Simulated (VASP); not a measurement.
# ZnSn6O16 (a cell with a defect) in VASP: further runs

ZnSn6O16 (a cell with a defect) is run at these levels: PBE; tasks: single point.

All numbers are computed with VASP 6.6.1; they aren't measurements. Logs are shortened: lines on timing, memory, paths and dates and some standing lists are left out, and cuts for length are marked.

**1. The cell of the first run**

The cell holds a defect, 23 atoms: a = 6.827 Å, b = 6.827 Å, c = 6.476 Å, α = 90.00°, β = 90.00°, γ = 90.00°.

**2. Single point, PBE**

File INCAR:

```
PREC = Accurate ; ENCUT = 520
EDIFF = 1E-6 ; ISMEAR = -1
SIGMA = 0.01 ; LREAL = F
LASPH = T ; NELM = 120
ALGO = Normal ; ISIF = 2
LWAVE = F ; LCHARG = F
GGA = PE ; NBANDS = 113
NELECT = 196.0 ; GGA_COMPAT = F
```

File KPOINTS:

```
regular mesh
0
Gamma
  1 1 1
```

File POSCAR:

```
ZnSn6O16
1.0
    4.8274600300      4.8274600300      0.0000000000
   -4.8274600300      4.8274600300      0.0000000000
    0.0000000000      0.0000000000      6.4759066800
Sn Zn O
6 1 16
Direct
    0.0004743695      0.4995846646      0.2539250612
    0.5004772665     -0.0004302470      0.2455376642
    0.0004727124     -0.0004221682     -0.0005375309
    0.0004623549      0.4995879790      0.7449820139
    0.5004593482     -0.0004231003      0.7533769773
    0.0004767517     -0.0003829136      0.4994588650
    0.5005001564      0.4996311694     -0.0005466416
    0.0018984103      0.8102386091      0.2512800262
    0.4940243907      0.2902495290      0.2246331011
   -0.0009441818      0.1889556815      0.2512489880
    0.5069307638      0.7088997068      0.2246625950
    0.2945463020     -0.0004301434     -0.0005417002
    0.8118840914      0.4996010293     -0.0005551346
    0.1890386444      0.4996114903     -0.0005378397
    0.7063895877     -0.0004411222     -0.0005574509
   -0.0009317529      0.8102438913      0.7476482042
    0.5069220635      0.2902534648      0.7742665619
    0.0018833921      0.1889490528      0.7476741465
    0.4940067831      0.7089028141      0.7742559070
    0.3042331766     -0.0004376007      0.4994539236
    0.8097867151      0.4995450993      0.4994448129
    0.1911467924      0.4995267667      0.4994551589
    0.6967199063     -0.0004388436      0.4994565487
```

Potentials or basis: VASP PAW PBE potentials, release 64 (Sn_d, Zn, O).

Launch:

```console
> cat potpaw_PBE.64/Sn_d/POTCAR potpaw_PBE.64/Zn/POTCAR potpaw_PBE.64/O/POTCAR > POTCAR
> mpirun -np 1 vasp_gam > vasp.out
```

OUTCAR:

```text
PREC = Accurate
   ENCUT = 520
   EDIFF = 1E-6
   ISMEAR = -1
   LREAL = F
   LASPH = T
   NELM = 120
   ISIF = 2
   GGA = PE
   NELECT = 196.0

 ion  position               nearest neighbor table
   1  0.000  0.500  0.254-  22 2.05  21 2.05  14 2.09  13 2.09  10 2.12   8 2.12   4 3.18   4 3.30

   2  0.500  1.000  0.246-  11 1.99   9 1.99  20 2.12  23 2.12  15 2.13  12 2.13   5 3.19   5 3.29

   3  0.000  1.000  0.999-  12 2.01  15 2.01  16 2.08  18 2.08   8 2.08  10 2.08   6 3.24   6 3.24

   4  0.000  0.500  0.745-  22 2.05  21 2.05  13 2.09  14 2.09  18 2.12  16 2.12   1 3.18   1 3.30

   5  0.500  1.000  0.753-  19 1.99  17 1.99  20 2.12  23 2.12  12 2.13  15 2.13   2 3.19   2 3.29

   6  0.000  1.000  0.499-  18 2.06  10 2.06   8 2.06  16 2.06  20 2.07  23 2.07   3 3.24   3 3.24

   7  0.501  0.500  0.999-  19 2.04  11 2.04   9 2.04  17 2.04  13 2.13  14 2.13
   8  0.002  0.810  0.251-   6 2.06   3 2.08   1 2.12
   9  0.494  0.290  0.225-   2 1.99   7 2.04
  10  0.999  0.189  0.251-   6 2.06   3 2.08   1 2.12
  11  0.507  0.709  0.225-   2 1.99   7 2.04
  12  0.295  1.000  0.999-   3 2.01   5 2.13   2 2.13
  13  0.812  0.500  0.999-   4 2.09   1 2.09   7 2.13
  14  0.189  0.500  0.999-   1 2.09   4 2.09   7 2.13
  15  0.706  1.000  0.999-   3 2.01   5 2.13   2 2.13
  16  0.999  0.810  0.748-   6 2.06   3 2.08   4 2.12
  17  0.507  0.290  0.774-   5 1.99   7 2.04
  18  0.002  0.189  0.748-   6 2.06   3 2.08   4 2.12
  19  0.494  0.709  0.774-   5 1.99   7 2.04
  20  0.304  1.000  0.499-   6 2.07   5 2.12   2 2.12
  21  0.810  0.500  0.499-   1 2.05   4 2.05
  22  0.191  0.500  0.499-   1 2.05   4 2.05
  23  0.697  1.000  0.499-   6 2.07   2 2.12   5 2.12

  LATTYP: Found a simple tetragonal cell.
 ALAT       =     6.8270594462
 C/A-ratio  =     0.9485645659

  Lattice vectors:

 A1 = (   4.8274600300,   4.8274600300,   0.0000000000)
 A2 = (  -4.8274600300,   4.8274600300,   0.0000000000)
 A3 = (   0.0000000000,   0.0000000000,   6.4759066800)

Analysis of symmetry for initial positions (statically):
=====================================================================
 Subroutine PRICEL returns:
 Original cell was already a primitive cell.

 Routine SETGRP: Setting up the symmetry group for a
 simple tetragonal supercell.

 Subroutine GETGRP returns: Found  1 space group operations
 (whereof  1 operations were pure point group operations)
 out of a pool of 16 trial point group operations.

The static configuration has the point symmetry C_1 .
[... 134 lines left out ...]
   NSW    =      0    number of steps for IOM
   IBRION =     -1    ionic relax: 0-MD 1-quasi-New 2-CG
   NFREE  =      0    steps in history (QN), initial steepest desc. (CG)
   ISIF   =      2    stress and relaxation
   ISYM   =      2    0-nonsym 1-usesym 2-fastsym
   POTIM  = 0.5000    time-step for ionic-motion
   TEBEG  =    0.0;   TEEND  =   0.0 temperature during run
   PSTRESS=    0.0 pullay stress
   NELECT =     196.0000    total number of electrons
   NUPDOWN=      -1.0000    fix difference up-down
   EMIN   =  10.00;   EMAX   =-10.00  energy-range for DOS
   EFERMI =   0.00;   METHOD = LEGACY
   ISMEAR =    -1;   SIGMA  =   0.01  broadening in eV -4-tet -1-fermi 0-gaus
   EFERMI_NEDOS =   21; number of points for ismear=-14 and -15
   IALGO  =     38    algorithm
   IMIX   =      4    mixing-type and parameters
     AMIX     =   0.40;   BMIX     =  1.00
     AMIX_MAG =   1.60;   BMIX_MAG =  1.00
  volume/ion in A,a.u.               =      13.12        88.56
  Fermi-wavevector in a.u.,A,eV,Ry     =   1.417656  2.678981 27.344290  2.009749
  Thomas-Fermi vector in A             =   2.538863
   LORBIT       =      0    0 simple, 1 ext, 2 COOP (PROOUT), +10 PAW based schemes
   GGA     = PE    functional components
   LHFCALC =     F    Hartree Fock is set to
   AEXX    =    0.0000 exact exchange contribution
   IVDW    =     0    specifies the selected vdW correction
   LEPSILON=     F    determine dielectric tensor
   LRPA    =     F    only Hartree local field effects (RPA)
 non-spin polarized calculation
  energy-cutoff  :      520.00
  volume of cell :      301.83
 maximum number of plane-waves:      4061
 NGX is ok and might be reduce to    50
   NGX = 25   NGY = 25   NGZ = 25

 number of electron     196.0000035 magnetization

 Free energy of the ion-electron system (eV)
  ---------------------------------------------------
  ext. energy  EPLUGINS =         0.00000000
  ---------------------------------------------------
  free energy    TOTEN  =      -108.86972889 eV

  energy without entropy =     -108.84453944  energy(sigma->0) =     -108.85713417

 E-fermi :   4.3035     XC(G=0): -10.5979

 val. band max:        4.2961309221   @ k =   0.0000   0.0000   0.0000
 cond. band min:       4.3108643910   @ k =   0.0000   0.0000   0.0000
 fundamental gap:      0.0147334689
 Fermi energy:         4.3034979779

 k-point     1 :       0.0000    0.0000    0.0000
  band No.  band energies     occupation
      1     -18.0841      2.00000
      2     -18.0513      2.00000
      3     -17.6679      2.00000
      4     -17.4848      2.00000
      5     -17.3956      2.00000
      6     -17.3827      2.00000
[... 102 lines left out ...]
    109      12.1407      0.00000
    110      12.2246      0.00000
 [bands above 110 left out]

------------------------ aborting loop because EDIFF is reached ----------------------------------------

  FORCE on cell =-STRESS in cart. coord.  units (eV):
  Direction    XX          YY          ZZ          XY          YZ          ZX
  --------------------------------------------------------------------------------------
  -------------------------------------------------------------------------------------
  Total       49.0146340     49.0158350     41.1855248      1.7136544      0.0037320     -0.0020126
  in kB      260.1766967    260.1830718    218.6186639      9.0963229      0.0198099     -0.0106833
  external PRESSURE =     246.3261441 kB  Pullay stress =       0.0000000 kB

 VOLUME and BASIS-vectors are now :
 -----------------------------------------------------------------------------
  energy-cutoff  :      520.00
  volume of cell :      301.83
      direct lattice vectors                 reciprocal lattice vectors
     4.827460030  4.827460030  0.000000000     0.103574136  0.103574136  0.000000000
    -4.827460030  4.827460030  0.000000000    -0.103574136  0.103574136  0.000000000
     0.000000000  0.000000000  6.475906680     0.000000000  0.000000000  0.154418532

 POSITION                                       TOTAL-FORCE (eV/Angst)
 -----------------------------------------------------------------------------------
     -2.40944      2.41401      1.64440        -0.001367      0.000341     -0.038501
     -2.40935      7.24142      1.59008         0.000274     -0.000316      0.012337
     -4.82314      4.82770      6.47243        -0.000638     -0.000729      0.000209
     -2.40951      2.41397      4.82443        -0.000278      0.000710      0.038039
     -2.40947      7.24137      4.87880         0.001452     -0.000443     -0.013156
     -4.82331      4.82791      3.23445        -0.000063     -0.000901      0.000662
[... 15 lines left out ...]
     -1.48869      3.33420      3.23442         0.055504      0.056197      0.000432
     -1.46195      8.18873      3.23443         0.001887      0.002764      0.000158
 -----------------------------------------------------------------------------------
    total drift:                               -0.002679      0.000367     -0.000534

  FREE ENERGIE OF THE ION-ELECTRON SYSTEM (eV)
  ---------------------------------------------------
  free  energy   TOTEN  =      -108.8697288905 eV

  energy  without entropy=     -108.8445394419  energy(sigma->0) =     -108.85713417
```

OSZICAR:

```text
N       E                     dE             d eps       ncg     rms          rms(c)
DAV:   1     0.444966912125E+04    0.44497E+04   -0.90592E+04   298   0.301E+03
DAV:   2     0.112193113414E+04   -0.33277E+04   -0.31876E+04   250   0.985E+02
DAV:   3     0.304669037384E+01   -0.11189E+04   -0.10774E+04   275   0.360E+02
[... 18 lines left out ...]
DAV:  22    -0.108869769121E+03    0.15564E-04   -0.19766E-04   300   0.510E-02    0.122E-01
DAV:  23    -0.108869720840E+03    0.48281E-04   -0.12455E-04   316   0.433E-02    0.421E-02
DAV:  24    -0.108869731266E+03   -0.10426E-04   -0.14588E-05   236   0.173E-02    0.311E-02
DAV:  25    -0.108869729658E+03    0.16085E-05   -0.36783E-06   244   0.164E-02    0.224E-02
DAV:  26    -0.108869728890E+03    0.76744E-06   -0.47554E-06   204   0.967E-03
   1 F= -.10886973E+03 E0= -.10885713E+03  d E =-.251894E-01
```

stdout:

```text
POSCAR found type information on POSCAR SnZnO
 POSCAR found :  3 types and      23 ions
 scaLAPACK will be used
 -----------------------------------------------------------------------------
|                                                                             |
|                                                                             |
|     You have a (more or less) 'large supercell' and for larger cells it     |
|     might be more efficient to use real-space projection operators.         |
|     Therefore, try LREAL= Auto in the INCAR file.                           |
|     Mind: For very accurate calculation, you might also keep the            |
|     reciprocal projection scheme (i.e. LREAL=.FALSE.).                      |
|                                                                             |
 -----------------------------------------------------------------------------

 LDA part: xc-table for (Slater+PW92), standard interpolation
 POSCAR, INCAR and KPOINTS ok, starting setup
 FFT: planning ... GRIDC
 FFT: planning ... GRID_SOFT
 FFT: planning ... GRID
 WAVECAR not read
 entering main loop
 the old and the new charge density differ
 old charge density:   192.00000 new  196.00000
    0.352E+01
```

It took 2.3 min on 1 thread of Intel Xeon (Emerald Rapids), shared host; peak memory 0.34 GiB.

Results:

| Item | Value |
| --- | --- |
| Free energy | -108.8697 eV |
| Largest force | 0.079 eV/Å |

Forces on the atoms (eV/Å):
```
Sn  -0.001  0.000 -0.039
Sn   0.000  0.000  0.012
Sn  -0.001 -0.001  0.000
Sn   0.000  0.001  0.038
Sn   0.001  0.000 -0.013
Sn   0.000 -0.001  0.001
Zn   0.000 -0.003  0.000
O    0.024 -0.022 -0.003
O   -0.027  0.020  0.030
O   -0.023  0.020 -0.003
O    0.026 -0.019  0.030
O    0.003  0.003  0.000
O   -0.023 -0.023  0.001
O    0.024  0.024 -0.001
O   -0.002 -0.002  0.001
O    0.023 -0.025  0.002
O   -0.020  0.027 -0.030
O   -0.021  0.024  0.002
O    0.019 -0.025 -0.031
O   -0.003 -0.002  0.000
O   -0.056 -0.055  0.000
O    0.056  0.056  0.000
O    0.002  0.003  0.000
```

Levels at points of the mesh, in eV from the Fermi level:
| k point | band 96 | band 97 | band 98 | band 99 | band 100 | band 101 |
| --- | --- | --- | --- | --- | --- | --- |
| (0.00, 0.00, 0.00) | -0.49 | -0.11 | -0.01 | 0.01 | 0.98 | 3.95 |

Caveat: the k points lie up to 0.97 Å⁻¹ apart, too coarse for converged energies, forces and pressures; the cell carries a net charge on a neutralising background, which shifts energy and pressure; the cell is charged against a uniform background, so pressure and absolute levels hang on convention; spin-orbit coupling is left out, which moves the levels of the heavy elements.

**3. Single point, PBE**

File INCAR:

```
SYSTEM = ZnSn6O16
ALGO = Normal
EDIFF = 1E-6
ENCUT = 520
GGA = PE
GGA_COMPAT = .False.
ISIF = 2
ISMEAR = -1
LASPH = .True.
LCHARG = .False.
LREAL = .False.
LWAVE = .False.
NBANDS = 113
NELECT = 196.0
NELM = 120
PREC = Accurate
SIGMA = 0.01
```

File KPOINTS:

```
k-points
0
Gamma
  1 1 1
  0 0 0
```

File POSCAR:

```
ZnSn6O16
1.0
    4.8274600300      4.8274600300      0.0000000000
   -4.8274600300      4.8274600300      0.0000000000
    0.0000000000      0.0000000000      6.4759066800
Sn Zn O
6 1 16
Direct
    0.0001605271      0.4998669313      0.2431982985
    0.5001543526     -0.0001517877      0.2515306103
    0.0001568425     -0.0000868924     -0.0023942364
    0.0001504501      0.4998651813      0.7520506852
    0.5001608297     -0.0001490935      0.7436861641
    0.0001568023     -0.0001846483      0.4975905427
    0.5001479024      0.4998906061     -0.5023653043
    0.0014451168      0.8104952929      0.2457593258
    0.4933672691      0.2904989872      0.2724606681
   -0.0011251970      0.1892263171      0.2458284149
    0.5068839875      0.7091825815      0.2723240688
    0.3038973502     -0.0003040104     -0.0024049950
    0.8095671134      0.4995868532     -0.0023803387
    0.1907472018      0.4999829381     -0.0023734108
    0.6964098486      0.0001058819     -0.0023935712
   -0.0015026474      0.8105039511      0.7494373581
    0.5061874084      0.2905246576      0.7227653287
    0.0018335568      0.1892208591      0.7493682398
    0.4941512705      0.7091631887      0.7228980525
    0.2942180365     -0.0005247784      0.4976183985
    0.8115483427      0.4996309217      0.4976165047
    0.1887708558      0.5001880427      0.4976422185
    0.7060908894      0.0000895313      0.4975958428
```

Potentials or basis: VASP PAW PBE potentials, release 64 (Sn_d, Zn, O).

Launch:

```console
> cat potpaw_PBE.64/Sn_d/POTCAR potpaw_PBE.64/Zn/POTCAR potpaw_PBE.64/O/POTCAR > POTCAR
> mpirun -np 1 vasp_gam > vasp.out
```

It took 2.2 min on 1 thread of Intel Xeon 8481C, shared host; peak memory 0.34 GiB.

Results (log left out):

```
Free energy   : -108.8697 eV
Largest force : 0.085 eV/Å
```

Forces on the atoms (eV/Å):
```
Sn   0.000  0.000  0.034
Sn  -0.001 -0.001 -0.014
Sn   0.001 -0.001 -0.001
Sn   0.000  0.000 -0.035
Sn   0.000 -0.001  0.013
Sn   0.000  0.000  0.002
Zn   0.000  0.000 -0.002
O    0.022 -0.021  0.004
O   -0.031  0.021 -0.028
O   -0.022  0.021  0.004
O    0.031 -0.021 -0.027
O   -0.001 -0.001  0.000
O   -0.060 -0.061  0.000
O    0.060  0.061  0.000
O    0.002  0.002  0.000
O    0.022 -0.022 -0.003
O   -0.018  0.030  0.029
O   -0.023  0.021 -0.004
O    0.018 -0.030  0.029
O    0.004  0.004 -0.001
O   -0.021 -0.021  0.000
O    0.021  0.020 -0.001
O   -0.003 -0.003  0.000
```

Levels at points of the mesh, in eV from the Fermi level:
| k point | band 94 | band 95 | band 96 | band 97 | band 98 | band 99 | band 100 | band 101 | band 102 | band 103 |
| --- | --- | --- | --- | --- | --- | --- | --- | --- | --- | --- |
| (0.00, 0.00, 0.00) | -0.58 | -0.50 | -0.49 | -0.11 | -0.01 | 0.01 | 0.98 | 3.95 | 4.06 | 4.31 |

Caveat: the k points lie up to 0.97 Å⁻¹ apart, too coarse for converged energies, forces and pressures; the cell carries a net charge on a neutralising background, which shifts energy and pressure; the cell is charged against a uniform background, so pressure and absolute levels hang on convention; spin-orbit coupling is left out, which moves the levels of the heavy elements.
